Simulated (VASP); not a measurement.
# ScAlH6 (R-3m) in VASP: settings compared

Aim: see how the results for ScAlH6 move with the level of theory and the settings. Levels: r2SCAN+rVV10, PBEsol. Tasks: single point, relaxation of cell and atoms.

Program: VASP 6.6.1. These are calculated values, not measurements. Logs are shortened: lines on timing, memory, paths and dates and some standing lists are left out, and cuts for length are marked.

### 1 The cell of the first run

Symmetry: R-3m, No. 166, trigonal system. The conventional cell has a = 5.965 Å, b = 5.965 Å, c = 5.705 Å, α = 90.00°, β = 90.00°, γ = 120.00°. Within 2.9 Å of Sc (site symmetry -3m) lie 12 H at 2.15 to 2.18 Å and 2 Al at 2.85 Å. Al (site symmetry -3m) has 6 H at 1.70 Å within 2.3 Å. Within 2.3 Å of H (site symmetry m) lie 1 Al at 1.70 Å and 5 H at 1.83 to 2.24 Å and 2 Sc at 2.15 to 2.18 Å.

### 2 Single point, r2SCAN+rVV10

POSCAR reads:

```
ScAlH6
1.0
    2.9826108635      1.7220111849      1.9016883137
   -2.9826108635      1.7220111849      1.9016883137
    0.0000000000     -3.4440223698      1.9016883137
Sc Al H
1 1 6
Direct
    0.5000000000      0.5000000000      0.5000000000
    0.0000000000      0.0000000000      0.0000000000
    0.9408784203      0.3170569831      0.3170569831
    0.3170569831      0.9408784203      0.3170569831
    0.3170569831      0.3170569831      0.9408784203
    0.0591215797      0.6829430169      0.6829430169
    0.6829430169      0.0591215797      0.6829430169
    0.6829430169      0.6829430169      0.0591215797
```

INCAR.step1 reads:

```
PREC     = Accurate       # precision mode
ENCUT    = 520            # plane-wave cutoff, eV
ISMEAR   = -1             # smearing method
SIGMA    = 0.03           # smearing width, eV
LREAL    = False          # projectors in reciprocal space
LASPH    = True           # aspherical terms in the spheres
NELM     = 100            # most SCF steps
NBANDS   = 20             # bands
GGA      = PE             # functional
ALGO     = Normal         # electronic algorithm
EDIFF    = 1E-4           # SCF threshold, eV
LWAVE    = True           # write WAVECAR
LCHARG   = False          # write CHGCAR
```

INCAR.step2 reads:

```
PREC     = Accurate       # precision mode
ENCUT    = 520            # plane-wave cutoff, eV
EDIFF    = 1E-7           # SCF threshold, eV
ISMEAR   = -1             # smearing method
SIGMA    = 0.03           # smearing width, eV
LREAL    = False          # projectors in reciprocal space
LASPH    = True           # aspherical terms in the spheres
NELM     = 100            # most SCF steps
ALGO     = Normal         # electronic algorithm
ISIF     = 2              # what is computed and relaxed
LWAVE    = False          # write WAVECAR
LCHARG   = False          # write CHGCAR
METAGGA  = R2SCAN         # meta-GGA
LMIXTAU  = True         
LUSE_VDW = True         
IVDW_NL  = 2            
BPARAM   = 11.95        
CPARAM   = 0.0093       
NBANDS   = 20             # bands
ISTART   = 1
```

KPOINTS reads:

```
Automatic mesh
0
Gamma
  8 8 8
```

Potentials or basis: VASP PAW PBE potentials, release 64 (Sc_sv, Al, H).

The run is started by

```bash
> cat potpaw_PBE.64/Sc_sv/POTCAR potpaw_PBE.64/Al/POTCAR potpaw_PBE.64/H/POTCAR > POTCAR
> cp INCAR.step1 INCAR
> mpirun -np 1 vasp_std > vasp.out
> cp INCAR.step2 INCAR
> mpirun -np 1 vasp_std > vasp.out
```

OUTCAR:

```text
PREC = Accurate
   ENCUT = 520
   EDIFF = 1E-7
   ISMEAR = -1
   LREAL = False
   LASPH = True
   NELM = 100
   ISIF = 2
   METAGGA = R2SCAN
   IVDW_NL = 2
   BPARAM = 11.95
   ISTART = 1

 ion  position               nearest neighbor table
   1  0.500  0.500  0.500-   5 2.15   8 2.15   3 2.15   6 2.15   7 2.15   4 2.15   2 2.85   2 2.85

   2  0.000  0.000  0.000-   5 1.70   8 1.70   3 1.70   6 1.70   7 1.70   4 1.70   1 2.85   1 2.85

   3  0.941  0.317  0.317-   2 1.70   1 2.15
   4  0.317  0.941  0.317-   2 1.70   1 2.15
   5  0.317  0.317  0.941-   2 1.70   1 2.15
   6  0.059  0.683  0.683-   2 1.70   1 2.15
   7  0.683  0.059  0.683-   2 1.70   1 2.15
   8  0.683  0.683  0.059-   2 1.70   1 2.15

  LATTYP: Found a trigonal (rhomboedric) cell.
 ALAT       =     3.9341718984
 COS(alpha) =    -0.1495199755

  Lattice vectors:

 A1 = (   2.9826108635,   1.7220111849,   1.9016883137)
 A2 = (  -2.9826108635,   1.7220111849,   1.9016883137)
 A3 = (   0.0000000000,  -3.4440223698,   1.9016883137)

Analysis of symmetry for initial positions (statically):
=====================================================================
 Subroutine PRICEL returns:
 Original cell was already a primitive cell.

 Routine SETGRP: Setting up the symmetry group for a
 trigonal (rhombohedral) supercell.

 Subroutine GETGRP returns: Found 12 space group operations
 (whereof 12 operations were pure point group operations)
 out of a pool of 12 trial point group operations.

The static configuration has the point symmetry D_3d.

Analysis of symmetry for dynamics (positions and initial velocities):
=====================================================================
 Subroutine PRICEL returns:
 Original cell was already a primitive cell.

 Routine SETGRP: Setting up the symmetry group for a
 trigonal (rhombohedral) supercell.

 Subroutine GETGRP returns: Found 12 space group operations
 (whereof 12 operations were pure point group operations)
 out of a pool of 12 trial point group operations.

The dynamic configuration has the point symmetry D_3d.

 Subroutine INISYM returns: Found 12 space group operations
 (whereof 12 operations are pure point group operations),
 and found     1 'primitive' translations

----------------------------------------------------------------------------------------

                                     Primitive cell

  volume of cell :      58.6034

  direct lattice vectors                    reciprocal lattice vectors
     2.982610864  1.722011185  1.901688314     0.167638362  0.096786053  0.175282843
    -2.982610864  1.722011185  1.901688314    -0.167638362  0.096786053  0.175282843
     0.000000000 -3.444022370  1.901688314     0.000000000 -0.193572107  0.175282843

  length of vectors
     3.934171898  3.934171898  3.934171898     0.261140260  0.261140260  0.261140260

  position of ions in fractional coordinates (direct lattice)
     0.500000000  0.500000000  0.500000000
     0.000000000  0.000000000  0.000000000
     0.940878420  0.317056983  0.317056983
     0.317056983  0.940878420  0.317056983
     0.317056983  0.317056983  0.940878420
     0.059121580  0.682943017  0.682943017
     0.682943017  0.059121580  0.682943017
     0.682943017  0.682943017  0.059121580

  ion indices of the primitive-cell ions
   primitive index   ion index
                 1           1
                 2           2
                 3           3
                 4           4
                 5           5
                 6           6
                 7           7
                 8           8

----------------------------------------------------------------------------------------

 KPOINTS: Automatic mesh

Automatic generation of k-mesh.
 Grid dimensions read from file:
 generate k-points for:    8    8    8

 Generating k-lattice:

  Cartesian coordinates                     Fractional coordinates (reciprocal lattice)
     0.020954795  0.012098257  0.021910355     0.125000000  0.000000000 -0.000000000
[... 55 lines left out ...]
 cond. band min:       4.5264712817   @ k =   0.0000   0.0000   0.0000
 fundamental gap:      1.6021973439
 Fermi energy:         3.6587064983

 k-point     1 :       0.0000    0.0000    0.0000
  band No.  band energies     occupation
      1     -48.5130      2.00000
      2     -26.1662      2.00000
      3     -26.1134      2.00000
      4     -26.1134      2.00000
      5      -7.2558      2.00000
      6      -0.4128      2.00000
[... 12 lines left out ...]
     19      12.8144      0.00000
     20      12.8144      0.00000

 k-point     2 :       0.1250    0.0000   -0.0000
  band No.  band energies     occupation
      1     -48.5127      2.00000
      2     -26.1678      2.00000
      3     -26.1182      2.00000
      4     -26.1131      2.00000
      5      -7.0947      2.00000
      6      -1.0453      2.00000
[... 12 lines left out ...]
     19      12.7726      0.00000
     20      13.5197      0.00000

 k-point     3 :       0.2500    0.0000   -0.0000
  band No.  band energies     occupation
      1     -48.5119      2.00000
      2     -26.1741      2.00000
      3     -26.1275      2.00000
      4     -26.1123      2.00000
      5      -6.6222      2.00000
      6      -2.2420      2.00000
[... 12 lines left out ...]
     19      12.6511      0.00000
     20      13.8476      0.00000

 k-point     4 :       0.3750    0.0000    0.0000
  band No.  band energies     occupation
      1     -48.5112      2.00000
      2     -26.1840      2.00000
      3     -26.1331      2.00000
      4     -26.1116      2.00000
      5      -5.8777      2.00000
      6      -3.5204      2.00000
[... 429 lines left out ...]
 k-point    23 :       0.2500    0.1250    0.1250
  band No.  band energies     occupation
      1     -48.5113      2.00000
      2     -26.1762      2.00000
      3     -26.1311      2.00000
      4     -26.1198      2.00000
      5      -6.0448      2.00000
      6      -2.4880      2.00000
[... 12 lines left out ...]
     19      12.7797      0.00000
     20      12.7954      0.00000

 k-point    24 :       0.3750    0.1250    0.1250
  band No.  band energies     occupation
      1     -48.5105      2.00000
      2     -26.1837      2.00000
      3     -26.1379      2.00000
      4     -26.1188      2.00000
      5      -5.2711      2.00000
      6      -3.6658      2.00000
[... 12 lines left out ...]
     19      12.5182      0.00000
     20      13.4557      0.00000

 [... further k-points ...]

------------------------ aborting loop because EDIFF is reached ----------------------------------------

  FORCE on cell =-STRESS in cart. coord.  units (eV):
  Direction    XX          YY          ZZ          XY          YZ          ZX
  --------------------------------------------------------------------------------------
  -------------------------------------------------------------------------------------
  Total       -0.0008750     -0.0008750      0.0089961      0.0000000      0.0000000      0.0000000
  in kB       -0.0239230     -0.0239230      0.2459461      0.0000000      0.0000000      0.0000000
  external PRESSURE =       0.0660334 kB  Pullay stress =       0.0000000 kB

 VOLUME and BASIS-vectors are now :
 -----------------------------------------------------------------------------
  energy-cutoff  :      520.00
  volume of cell :       58.60
      direct lattice vectors                 reciprocal lattice vectors
     2.982610864  1.722011185  1.901688314     0.167638362  0.096786053  0.175282843
    -2.982610864  1.722011185  1.901688314    -0.167638362  0.096786053  0.175282843
     0.000000000 -3.444022370  1.901688314     0.000000000 -0.193572107  0.175282843

 POSITION                                       TOTAL-FORCE (eV/Angst)
 -----------------------------------------------------------------------------------
      0.00000      0.00000      2.85253         0.000000     -0.000000      0.000000
      0.00000      0.00000      0.00000         0.000000     -0.000000      0.000000
      1.86062      1.07423      2.99514         0.009346      0.005396     -0.017070
     -1.86062      1.07423      2.99514        -0.009346      0.005396     -0.017070
      0.00000     -2.14845      2.99514         0.000000     -0.010792     -0.017070
     -1.86062     -1.07423      2.70992        -0.009346     -0.005396      0.017070
      1.86062     -1.07423      2.70992         0.009346     -0.005396      0.017070
      0.00000      2.14845      2.70992         0.000000      0.010792      0.017070
 -----------------------------------------------------------------------------------
    total drift:                               -0.000000      0.000000      0.000000

  FREE ENERGIE OF THE ION-ELECTRON SYSTEM (eV)
  ---------------------------------------------------
  free  energy   TOTEN  =       -40.0888371430 eV

  energy  without entropy=      -40.0888371430  energy(sigma->0) =      -40.08883714
```

Wall time 5.9 min (1 thread of Intel Xeon 6975P-C (Granite Rapids), shared host); peak memory 0.33 GiB.

What came out:

```yaml
Free_energy: -40.0888 eV
Pressure: 0.0 GPa
Largest_force: 0.020 eV/Å
Band_gap_on_the_k_mesh: 1.60 eV (least direct gap 2.27 eV)
```

Forces on the atoms (eV/Å):
```
Sc   0.000  0.000  0.000
Al   0.000  0.000  0.000
H    0.009  0.005 -0.017
H   -0.009  0.005 -0.017
H    0.000 -0.011 -0.017
H   -0.009 -0.005  0.017
H    0.009 -0.005  0.017
H    0.000  0.011  0.017
```

Levels at points of the mesh, in eV from the valence-band top:
```csv
k point,band 6,band 7,band 8,band 9,band 10,band 11,band 12,band 13,band 14,band 15
"(0.00, 0.00, 0.00)",-3.34,-3.34,-2.60,-1.75,-1.75,1.60,2.63,2.63,5.70,5.86
"(0.50, 0.00, 0.00)",-7.35,-3.77,-2.89,-0.59,-0.02,2.26,2.46,3.28,4.46,4.88
"(0.50, 0.50, 0.00)",-5.94,-5.16,-4.48,-1.07,-0.76,1.68,3.19,3.37,4.20,5.41
"(0.50, 0.50, 0.50)",-4.77,-4.27,-4.27,-3.85,-3.85,3.19,3.19,3.93,4.35,4.63
```

Caveat: the PAW data sets were made with another functional, which shifts forces and pressure a little.

(Continued in part 2 of 2.)
